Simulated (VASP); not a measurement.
# Pt4Se8S in VASP: single point with PBE

Aim: the single point of Pt4Se8S with PBE.

Everything below comes from runs of VASP 6.6.1. Logs are shortened: lines on timing, memory, paths and dates and some standing lists are left out, and cuts for length are marked.

## Step 1: The cell of the first run

The cell holds a slab with vacuum, 13 atoms: a = 7.500 Å, b = 7.500 Å, c = 14.900 Å, α = 90.00°, β = 90.00°, γ = 120.00°.

## Step 2: Single point, PBE, collinear spin, zero start

Input file INCAR:

```
SYSTEM = Pt4Se8S
ALGO     = Normal         ! electronic algorithm
EDIFF    = 1E-6           ! SCF threshold, eV
ENCUT    = 400            ! plane-wave cutoff, eV
GGA      = PE             ! functional
GGA_COMPAT= .FALSE.      
ISIF     = 2              ! what is computed and relaxed
ISMEAR   = 0              ! smearing method
ISPIN    = 2              ! spin polarisation
LASPH    = .TRUE.         ! aspherical terms in the spheres
LCHARG   = .FALSE.        ! write CHGCAR
LMAXMIX  = 4              ! l up to which the mixer works
LORBIT   = 11             ! projections on sites
LREAL    = .FALSE.        ! projectors in reciprocal space
LWAVE    = .FALSE.        ! write WAVECAR
MAGMOM   = 0 0 0 0 0 0 0 0 0 0 0 0 0 ! initial moments
NBANDS   = 63             ! bands
NELM     = 200            ! most SCF steps
NELMDL   = -8           
PREC     = Accurate       ! precision mode
SIGMA    = 0.02           ! smearing width, eV
```

Input file KPOINTS:

```
k-points
0
G
  2 2 1
  0 0 0
```

Input file POSCAR:

```
Pt4Se8S
1.0
    7.5000000000      0.0000000000      0.0000000000
   -3.7500000000      6.4951910000      0.0000000000
    0.0000000000      0.0000000000     14.9000000000
Pt Se S
4 8 1
Direct
    0.0161059739      0.0267818144      0.1359787919
   -0.0067182783      0.5151554435      0.1647285235
    0.4951251299      0.0150734597      0.1643965772
    0.4944449464      0.5163450929      0.1640197987
    0.3080850473      0.1724991613      0.2414986577
    0.1696458899      0.3761355132      0.0705535570
    0.3297108291      0.6831312582      0.2529267114
    0.1703558970      0.8306080606      0.0707564430
    0.8146391847      0.1968949027      0.2619048993
    0.6583121547      0.3473648427      0.0754473154
    0.8136846560      0.6545909120      0.2612545638
    0.6674883959      0.8521549251      0.0738186577
    0.7453043259      0.3961398518      0.3613733557
```

Potentials or basis: VASP PAW PBE potentials, release 64 (Pt, Se, S).

On the command line:

```
> cat potpaw_PBE.64/Pt/POTCAR potpaw_PBE.64/Se/POTCAR potpaw_PBE.64/S/POTCAR > POTCAR
> mpirun -np 1 vasp_std > vasp.out
```

OUTCAR:

```text
SYSTEM = Pt4Se8S
   EDIFF = 1E-6
   ENCUT = 400
   GGA = PE
   ISIF = 2
   ISMEAR = 0
   ISPIN = 2
   LASPH = .TRUE.
   LORBIT = 11
   LREAL = .FALSE.
   NELM = 200
   NELMDL = -8
   PREC = Accurate

 ion  position               nearest neighbor table
   1  0.016  0.027  0.136-  12 2.45   5 2.46   6 2.47   8 2.48  11 3.06   9 3.06
   2  0.993  0.515  0.165-   8 2.49   6 2.49  11 2.53   9 2.53   7 2.55  10 2.55
   3  0.495  0.015  0.164-   5 2.52   7 2.53  10 2.53   8 2.53   9 2.54  12 2.56
   4  0.494  0.516  0.164-   5 2.52   7 2.53  10 2.53   6 2.53  11 2.53  12 2.56
   5  0.308  0.172  0.241-   1 2.46   4 2.52   3 2.52
   6  0.170  0.376  0.071-   1 2.47   2 2.49   4 2.53
   7  0.330  0.683  0.253-   3 2.53   4 2.53   2 2.55
   8  0.170  0.831  0.071-   1 2.48   2 2.49   3 2.53
   9  0.815  0.197  0.262-  13 2.34   2 2.53   3 2.54   1 3.06
  10  0.658  0.347  0.075-   3 2.53   4 2.53   2 2.55
  11  0.814  0.655  0.261-  13 2.29   2 2.53   4 2.53   1 3.06
  12  0.667  0.852  0.074-   1 2.45   3 2.56   4 2.56
  13  0.745  0.396  0.361-  11 2.29   9 2.34

  LATTYP: Found a hexagonal cell.
 ALAT       =     7.5000000000
 C/A-ratio  =     1.9866666667

  Lattice vectors:

 A1 = (   7.5000000000,   0.0000000000,   0.0000000000)
 A2 = (  -3.7500000000,   6.4951910000,   0.0000000000)
 A3 = (   0.0000000000,   0.0000000000,  14.9000000000)

Analysis of symmetry for initial positions (statically):
=====================================================================
 Subroutine PRICEL returns:
 Original cell was already a primitive cell.

 Routine SETGRP: Setting up the symmetry group for a
 hexagonal supercell.

 Subroutine GETGRP returns: Found  1 space group operations
 (whereof  1 operations were pure point group operations)
 out of a pool of 24 trial point group operations.

The static configuration has the point symmetry C_1 .

Analysis of symmetry for dynamics (positions and initial velocities):
=====================================================================
 Subroutine PRICEL returns:
 Original cell was already a primitive cell.

 Routine SETGRP: Setting up the symmetry group for a
 hexagonal supercell.

 Subroutine GETGRP returns: Found  1 space group operations
 (whereof  1 operations were pure point group operations)
 out of a pool of 24 trial point group operations.

The dynamic configuration has the point symmetry C_1 .

[... 174 lines left out ...]
  band No.  band energies     occupation
      1     -16.3593      1.00000
      2     -15.2164      1.00000
      3     -14.6589      1.00000
      4     -14.2713      1.00000
      5     -14.2349      1.00000
      6     -14.1899      1.00000
[... 237 lines left out ...]
     58       3.8756      0.00000
     59       4.0689      0.00000
 Fermi energy:        -1.0635686097

 spin component 2

 k-point     1 :       0.0000    0.0000    0.0000
  band No.  band energies     occupation
      1     -16.3593      1.00000
      2     -15.2164      1.00000
      3     -14.6589      1.00000
      4     -14.2713      1.00000
      5     -14.2349      1.00000
      6     -14.1899      1.00000
[... 237 lines left out ...]
     58       3.8756      0.00000
     59       4.0689      0.00000
 [bands above 59 left out]

------------------------ aborting loop because EDIFF is reached ----------------------------------------

  FORCE on cell =-STRESS in cart. coord.  units (eV):
  Direction    XX          YY          ZZ          XY          YZ          ZX
  --------------------------------------------------------------------------------------
  -------------------------------------------------------------------------------------
  Total        1.0811880      2.0072982      0.0442588     -0.4404814     -0.4454640     -0.0722724
  in kB        2.3865599      4.4308089      0.0976947     -0.9722965     -0.9832947     -0.1595304
  external PRESSURE =       2.3050212 kB  Pullay stress =       0.0000000 kB

 VOLUME and BASIS-vectors are now :
 -----------------------------------------------------------------------------
  energy-cutoff  :      400.00
  volume of cell :      725.84
      direct lattice vectors                 reciprocal lattice vectors
     7.500000000  0.000000000  0.000000000     0.133333333  0.076980030  0.000000000
    -3.750000000  6.495191000  0.000000000     0.000000000  0.153960061  0.000000000
     0.000000000  0.000000000 14.900000000     0.000000000  0.000000000  0.067114094

 POSITION                                       TOTAL-FORCE (eV/Angst)
 -----------------------------------------------------------------------------------
      0.02036      0.17395      2.02608         0.015194      0.006092     -0.089183
      5.51778      3.34603      2.45446        -0.005461      0.015915      0.035800
      3.65691      0.09790      2.44951         0.013147      0.005786      0.009138
      1.77204      3.35376      2.44390         0.004063      0.007164     -0.000729
      1.66377      1.12041      3.59833        -0.023113     -0.016011     -0.032146
     -0.13816      2.44307      1.05125        -0.006996      0.045956     -0.016318
     -0.08891      4.43707      3.76861         0.017250      0.007526      0.012444
     -1.83711      5.39496      1.05427         0.025253     -0.005998      0.002889
      5.37144      1.27887      3.90238        -0.063962      0.055239      0.076901
      3.63472      2.25620      1.12416         0.012035      0.009550      0.013951
      3.64792      4.25169      3.89269        -0.014026      0.041479      0.013357
      1.81058      5.53491      1.09990        -0.003519     -0.000126     -0.019999
      4.10426      2.57300      5.38446         0.030135     -0.172572     -0.006105
 -----------------------------------------------------------------------------------
    total drift:                               -0.000099      0.000069      0.001220

  FREE ENERGIE OF THE ION-ELECTRON SYSTEM (eV)
  ---------------------------------------------------
  free  energy   TOTEN  =       -59.5751610410 eV

  energy  without entropy=      -59.5751610410  energy(sigma->0) =      -59.57516104

 total charge

# of ion       s       p       d       tot
------------------------------------------
    1        0.665   0.557   8.109   9.331
    2        0.674   0.682   8.013   9.369
    3        0.667   0.666   7.998   9.331
    4        0.668   0.667   8.000   9.335
    5        1.482   2.230   0.065   3.778
    6        1.480   2.216   0.066   3.763
    7        1.477   2.239   0.054   3.770
    8        1.480   2.216   0.066   3.761
    9        1.497   2.167   0.072   3.737
   10        1.476   2.243   0.053   3.772
   11        1.495   2.178   0.078   3.751
   12        1.475   2.239   0.060   3.774
   13        1.380   2.230   0.000   3.610
--------------------------------------------------
tot         15.916  22.529  32.635  71.080

 magnetization (x)

# of ion       s       p       d       tot
------------------------------------------
    1       -0.000  -0.000   0.000   0.000
    2       -0.000  -0.000  -0.000  -0.000
    3       -0.000  -0.000  -0.000  -0.000
    4        0.000   0.000   0.000   0.000
    5       -0.000   0.000  -0.000  -0.000
    6       -0.000  -0.000  -0.000  -0.000
    7        0.000   0.000  -0.000   0.000
    8       -0.000   0.000   0.000   0.000
    9        0.000   0.000  -0.000   0.000
   10       -0.000   0.000  -0.000  -0.000
   11        0.000   0.000  -0.000   0.000
   12        0.000   0.000  -0.000   0.000
   13       -0.000  -0.000   0.000  -0.000
--------------------------------------------------
tot         -0.000   0.000  -0.000  -0.000
```

stdout:

```text
POSCAR found type information on POSCAR PtSeS
 POSCAR found :  3 types and      13 ions
 scaLAPACK will be used
 LDA part: xc-table for (Slater+PW92), standard interpolation
 POSCAR, INCAR and KPOINTS ok, starting setup
 FFT: planning ... GRIDC
 FFT: planning ... GRID_SOFT
 FFT: planning ... GRID
 WAVECAR not read
 entering main loop
```

Wall time 12 min (1 thread of Oxide Virtual Turin-like, shared host); peak memory 0.75 GiB.

Results:

| Property | Result |
| --- | --- |
| Free energy | -59.5752 eV |
| Largest force | 0.175 eV/Å |
| Band gap on the k mesh | zero (filled and empty bands overlap) |
| Net moment | 0.00 μB per cell |
| Valence electrons inside the program's atomic spheres | Pt 9.33, 9.37, 9.34 (each value once); Se 3.78, 3.76, 3.77, 3.74, 3.75 (each value once); S 3.61 |

Forces on the atoms (eV/Å):
```
Pt   0.015  0.006 -0.089
Pt  -0.005  0.016  0.036
Pt   0.013  0.006  0.009
Pt   0.004  0.007 -0.001
Se  -0.023 -0.016 -0.032
Se  -0.007  0.046 -0.016
Se   0.017  0.008  0.012
Se   0.025 -0.006  0.003
Se  -0.064  0.055  0.077
Se   0.012  0.010  0.014
Se  -0.014  0.041  0.013
Se  -0.004  0.000 -0.020
S    0.030 -0.173 -0.006
```

Caveat: the k points lie up to 0.48 Å⁻¹ apart; there is no dipole correction, which matters where the two faces differ; spin-orbit coupling is left out, which moves the levels of the heavy elements.
